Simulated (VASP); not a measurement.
# ZrPd2Se5 (P6/mmm) in VASP: single point with PBE

Aim: the single point of ZrPd2Se5 with PBE.

All numbers are computed with VASP 6.6.1; they aren't measurements. Logs are shortened: lines on timing, memory, paths and dates and some standing lists are left out, and cuts for length are marked.

**1. The cell of the first run**

It takes space group P6/mmm (No. 191, hexagonal). Conventional cell: a = 8.172 Å, b = 8.172 Å, c = 5.063 Å, α = 90.00°, β = 90.00°, γ = 120.00°. Within 5.4 Å of Zr (site symmetry 6/mmm) lie 18 Se at 4.09 to 5.35 Å and 6 Pd at 4.72 Å and 2 Zr at 5.06 Å. Pd (site symmetry -6m2) has 5 Se at 2.36 to 2.53 Å within 3.1 Å. Within 3.1 Å of Se (site symmetry mmm) lie 2 Pd at 2.36 Å. Se (site symmetry -6m2) has 2 Pd at 2.53 Å within 3.3 Å.

The cell was generated, and may not be a known phase.

**2. Single point, PBE**

INCAR

```
PREC = Accurate ; ENCUT = 500
EDIFF = 1E-6 ; ISMEAR = 0
SIGMA = 0.15 ; LREAL = False
LASPH = True ; NELM = 120
ALGO = Normal ; ISIF = 2
LWAVE = False ; LCHARG = True
GGA = PE ; LELF = True
LVHAR = True ; NBANDS = 41
GGA_COMPAT = False
```

KPOINTS

```
Automatic mesh
0
Gamma
  2 2 2
```

POSCAR

```
ZrPd2Se5
1.0
    8.1719437204      0.0000000000      0.0000000000
   -4.0859718602      7.0771108602      0.0000000000
    0.0000000000      0.0000000000      5.0627119124
Zr Pd Se
1 2 5
Direct
    0.0000000000      0.0000000000      0.0000000000
    0.3333333333      0.6666666667      0.0000000000
    0.6666666667      0.3333333333      0.0000000000
    0.5000000000      0.0000000000      0.0000000000
    0.0000000000      0.5000000000      0.0000000000
    0.5000000000      0.5000000000      0.0000000000
    0.3333333333      0.6666666667      0.5000000000
    0.6666666667      0.3333333333      0.5000000000
```

Potentials or basis: VASP PAW PBE potentials, release 64 (Zr_sv, Pd, Se).

On the command line:

```
$ cat potpaw_PBE.64/Zr_sv/POTCAR potpaw_PBE.64/Pd/POTCAR potpaw_PBE.64/Se/POTCAR > POTCAR
$ mpirun -np 1 vasp_std > vasp.out
```

OUTCAR:

```text
PREC = Accurate
   ENCUT = 500
   EDIFF = 1E-6
   ISMEAR = 0
   LREAL = False
   LASPH = True
   NELM = 120
   ISIF = 2
   GGA = PE

 ion  position               nearest neighbor table
   1  0.000  0.000  0.000-
   2  0.333  0.667  0.000-   5 2.36   4 2.36   6 2.36   7 2.53   7 2.53
   3  0.667  0.333  0.000-   5 2.36   4 2.36   6 2.36   8 2.53   8 2.53
   4  0.500  0.000  0.000-   2 2.36   3 2.36
   5  0.000  0.500  0.000-   2 2.36   3 2.36
   6  0.500  0.500  0.000-   2 2.36   3 2.36
   7  0.333  0.667  0.500-   2 2.53   2 2.53
   8  0.667  0.333  0.500-   3 2.53   3 2.53

  LATTYP: Found a hexagonal cell.
 ALAT       =     8.1719437204
 C/A-ratio  =     0.6195235902

  Lattice vectors:

 A1 = (   8.1719437204,   0.0000000000,   0.0000000000)
 A2 = (  -4.0859718602,   7.0771108602,   0.0000000000)
 A3 = (   0.0000000000,   0.0000000000,   5.0627119124)

Analysis of symmetry for initial positions (statically):
=====================================================================
 Subroutine PRICEL returns:
 Original cell was already a primitive cell.

 Routine SETGRP: Setting up the symmetry group for a
 hexagonal supercell.

 Subroutine GETGRP returns: Found 24 space group operations
 (whereof 24 operations were pure point group operations)
 out of a pool of 24 trial point group operations.

The static configuration has the point symmetry D_6h.

Analysis of symmetry for dynamics (positions and initial velocities):
=====================================================================
 Subroutine PRICEL returns:
 Original cell was already a primitive cell.

 Routine SETGRP: Setting up the symmetry group for a
 hexagonal supercell.

 Subroutine GETGRP returns: Found 24 space group operations
 (whereof 24 operations were pure point group operations)
 out of a pool of 24 trial point group operations.

The dynamic configuration has the point symmetry D_6h.

 Subroutine INISYM returns: Found 24 space group operations
 (whereof 24 operations are pure point group operations),
 and found     1 'primitive' translations

----------------------------------------------------------------------------------------

                                     Primitive cell

  volume of cell :     292.7956

  direct lattice vectors                    reciprocal lattice vectors
     8.171943720  0.000000000  0.000000000     0.122369908  0.070650299  0.000000000
    -4.085971860  7.077110860  0.000000000     0.000000000  0.141300598  0.000000000
     0.000000000  0.000000000  5.062711912     0.000000000  0.000000000  0.197522596

  length of vectors
     8.171943720  8.171943720  5.062711912     0.141300598  0.141300598  0.197522596

  position of ions in fractional coordinates (direct lattice)
     0.000000000  0.000000000  0.000000000
     0.333333333  0.666666667  0.000000000
     0.666666667  0.333333333  0.000000000
     0.500000000  0.000000000  0.000000000
     1.000000000  0.500000000  0.000000000
     0.500000000  0.500000000  0.000000000
     0.333333333  0.666666667  0.500000000
     0.666666667  0.333333333  0.500000000

  ion indices of the primitive-cell ions
   primitive index   ion index
                 1           1
                 2           2
                 3           3
                 4           4
                 5           5
                 6           6
                 7           7
                 8           8

----------------------------------------------------------------------------------------

 KPOINTS: Automatic mesh

Automatic generation of k-mesh.
 Grid dimensions read from file:
 generate k-points for:    2    2    2

 Generating k-lattice:

  Cartesian coordinates                     Fractional coordinates (reciprocal lattice)
     0.061184954  0.035325150  0.000000000     0.500000000 -0.000000000  0.000000000
     0.000000000  0.070650299  0.000000000     0.000000000  0.500000000  0.000000000
     0.000000000  0.000000000  0.098761298     0.000000000  0.000000000  0.500000000

  Length of vectors
     0.070650299  0.070650299  0.098761298

  Shift w.r.t. Gamma in fractional coordinates (k-lattice)
     0.000000000  0.000000000  0.000000000

 Subroutine IBZKPT returns following result:
 ===========================================

 Found      4 irreducible k-points:

 Following reciprocal coordinates:
            Coordinates               Weight
  0.000000  0.000000  0.000000      1.000000
  0.500000  0.000000  0.000000      3.000000
  0.000000  0.000000  0.500000      1.000000
  0.500000  0.000000  0.500000      3.000000
   k-points           NKPTS =      4   k-points in BZ     NKDIM =      4   number of bands    NBANDS=     41
   number of dos      NEDOS =    301   number of ions     NIONS =      8
   total plane-waves  NPLWV = 144000
   dimension x,y,z NGX =    60 NGY =   60 NGZ =   40
   dimension x,y,z NGXF=   120 NGYF=  120 NGZF=   80
   ions per type =               1   2   5
   NGX,Y,Z   is equivalent  to a cutoff of  12.21, 12.21, 13.13 a.u.
   NGXF,Y,Z  is equivalent  to a cutoff of  24.41, 24.41, 26.27 a.u.
 SYSTEM =  unknown system
   PREC   = accura    normal or accurate (medium, high low for compatibility)
   ISTART =      0    job   : 0-new  1-cont  2-samecut
   ICHARG =      2    charge: 1-file 2-atom 10-const
   ISPIN  =      1    spin polarized calculation?
   LNONCOLLINEAR =      F non collinear calculations
   LSORBIT =      F    spin-orbit coupling
   LASPH  =      T    aspherical Exc in radial PAW
   ENCUT  =  500.0 eV  36.75 Ry    6.06 a.u.  14.90 14.90  9.23*2*pi/ulx,y,z
   NELM   =    120;   NELMIN=  2; NELMDL= -5     # of ELM steps
   EDIFF  = 0.1E-05   stopping-criterion for ELM
   LREAL  =      F    real-space projection
   EDIFFG = 0.1E-04   stopping-criterion for IOM
   NSW    =      0    number of steps for IOM
   IBRION =     -1    ionic relax: 0-MD 1-quasi-New 2-CG
   NFREE  =      0    steps in history (QN), initial steepest desc. (CG)
   ISIF   =      2    stress and relaxation
   ISYM   =      2    0-nonsym 1-usesym 2-fastsym
   POTIM  = 0.5000    time-step for ionic-motion
   TEBEG  =    0.0;   TEEND  =   0.0 temperature during run
   PSTRESS=    0.0 pullay stress
   NELECT =      62.0000    total number of electrons
   NUPDOWN=      -1.0000    fix difference up-down
   EMIN   =  10.00;   EMAX   =-10.00  energy-range for DOS
   EFERMI =   0.00;   METHOD = LEGACY
   ISMEAR =     0;   SIGMA  =   0.15  broadening in eV -4-tet -1-fermi 0-gaus
   EFERMI_NEDOS =   21; number of points for ismear=-14 and -15
   IALGO  =     38    algorithm
   IMIX   =      4    mixing-type and parameters
     AMIX     =   0.40;   BMIX     =  1.00
     AMIX_MAG =   1.60;   BMIX_MAG =  1.00
  volume/ion in A,a.u.               =      36.60       246.99
  Fermi-wavevector in a.u.,A,eV,Ry     =   0.975777  1.843951 12.954659  0.952141
  Thomas-Fermi vector in A             =   2.106343
   LORBIT       =      0    0 simple, 1 ext, 2 COOP (PROOUT), +10 PAW based schemes
   GGA     = PE    functional components
   LHFCALC =     F    Hartree Fock is set to
   AEXX    =    0.0000 exact exchange contribution
   IVDW    =     0    specifies the selected vdW correction
   LEPSILON=     F    determine dielectric tensor
   LRPA    =     F    only Hartree local field effects (RPA)
 non-spin polarized calculation
 Gauss-broadening in eV      SIGMA  =   0.15
  energy-cutoff  :      500.00
  volume of cell :      292.80
 maximum number of plane-waves:      7477
 NGX is ok and might be reduce to    60

 number of electron      61.9999988 magnetization

 Free energy of the ion-electron system (eV)
  ---------------------------------------------------
  ext. energy  EPLUGINS =         0.00000000
  ---------------------------------------------------
  free energy    TOTEN  =       -28.51713135 eV

  energy without entropy =      -28.18638560  energy(sigma->0) =      -28.35175847

 E-fermi :   1.4773     XC(G=0):  -7.7251

 val. band max:        1.4772210457   @ k =   0.5000   0.0000   0.5000
 cond. band min:       1.5294582602   @ k =   0.5000   0.0000   0.0000
 fundamental gap:      0.0522372145
 Fermi energy:         1.4773260576

 k-point     1 :       0.0000    0.0000    0.0000
  band No.  band energies     occupation
      1     -49.6067      2.00000
      2     -27.5862      2.00000
      3     -27.5862      2.00000
      4     -27.4620      2.00000
      5     -11.9430      2.00000
      6     -11.2454      2.00000
[... 33 lines left out ...]
     40       2.7856      0.00000
     41       5.2789      0.00000

 k-point     2 :       0.5000    0.0000    0.0000
  band No.  band energies     occupation
      1     -49.6067      2.00000
      2     -27.5862      2.00000
      3     -27.5862      2.00000
      4     -27.4620      2.00000
      5     -11.7726      2.00000
      6     -11.5660      2.00000
[... 33 lines left out ...]
     40       2.5341      0.00000
     41       4.2143      0.00000

 k-point     3 :       0.0000    0.0000    0.5000
  band No.  band energies     occupation
      1     -49.6067      2.00000
      2     -27.5861      2.00000
      3     -27.5861      2.00000
      4     -27.4638      2.00000
      5     -11.6317      2.00000
      6     -11.2184      2.00000
[... 33 lines left out ...]
     40       3.4936      0.00000
     41       5.2685      0.00000

 k-point     4 :       0.5000    0.0000    0.5000
  band No.  band energies     occupation
      1     -49.6067      2.00000
      2     -27.5861      2.00000
      3     -27.5861      2.00000
      4     -27.4638      2.00000
      5     -11.5021      2.00000
      6     -11.3665      2.00000
[... 33 lines left out ...]
     40       3.4329      0.00000
     41       4.6980      0.00000

------------------------ aborting loop because EDIFF is reached ----------------------------------------

  FORCE on cell =-STRESS in cart. coord.  units (eV):
  Direction    XX          YY          ZZ          XY          YZ          ZX
  --------------------------------------------------------------------------------------
  -------------------------------------------------------------------------------------
  Total        0.5965137      0.5965137     -0.1134611      0.0000000      0.0000000      0.0000000
  in kB        3.2641226      3.2641226     -0.6208591      0.0000000      0.0000000      0.0000000
  external PRESSURE =       1.9691287 kB  Pullay stress =       0.0000000 kB

 VOLUME and BASIS-vectors are now :
 -----------------------------------------------------------------------------
  energy-cutoff  :      500.00
  volume of cell :      292.80
      direct lattice vectors                 reciprocal lattice vectors
     8.171943720  0.000000000  0.000000000     0.122369908  0.070650299  0.000000000
    -4.085971860  7.077110860  0.000000000     0.000000000  0.141300598  0.000000000
     0.000000000  0.000000000  5.062711912     0.000000000  0.000000000  0.197522596

 POSITION                                       TOTAL-FORCE (eV/Angst)
 -----------------------------------------------------------------------------------
      0.00000      0.00000      0.00000         0.000000      0.000000     -0.000000
     -0.00000      4.71807      0.00000        -0.000000      0.000000      0.000000
      4.08597      2.35904      0.00000        -0.000000     -0.000000     -0.000000
      4.08597      0.00000      0.00000         0.000000      0.000000     -0.000000
     -2.04299      3.53856      0.00000         0.000000      0.000000     -0.000000
      2.04299      3.53856      0.00000         0.000000      0.000000     -0.000000
     -0.00000      4.71807      2.53136         0.000000      0.000000     -0.000000
      4.08597      2.35904      2.53136        -0.000000      0.000000     -0.000000
 -----------------------------------------------------------------------------------
    total drift:                                0.000000      0.000000     -0.000000

  FREE ENERGIE OF THE ION-ELECTRON SYSTEM (eV)
  ---------------------------------------------------
  free  energy   TOTEN  =       -28.5171313491 eV

  energy  without entropy=      -28.1863855956  energy(sigma->0) =      -28.35175847
```

It took 97 s on 1 thread of Intel Xeon 8481C, shared host; peak memory 0.39 GiB.

What came out:

```yaml
Free_energy: -28.5171 eV
Pressure: 0.2 GPa
Band_gap_on_the_k_mesh: zero (bands 31 and 32 overlap by 0.27 eV)
```

Caveat: the k points lie up to 0.62 Å⁻¹ apart.

The gap in the log of VASP goes by the Fermi energy; the results here count the filled bands.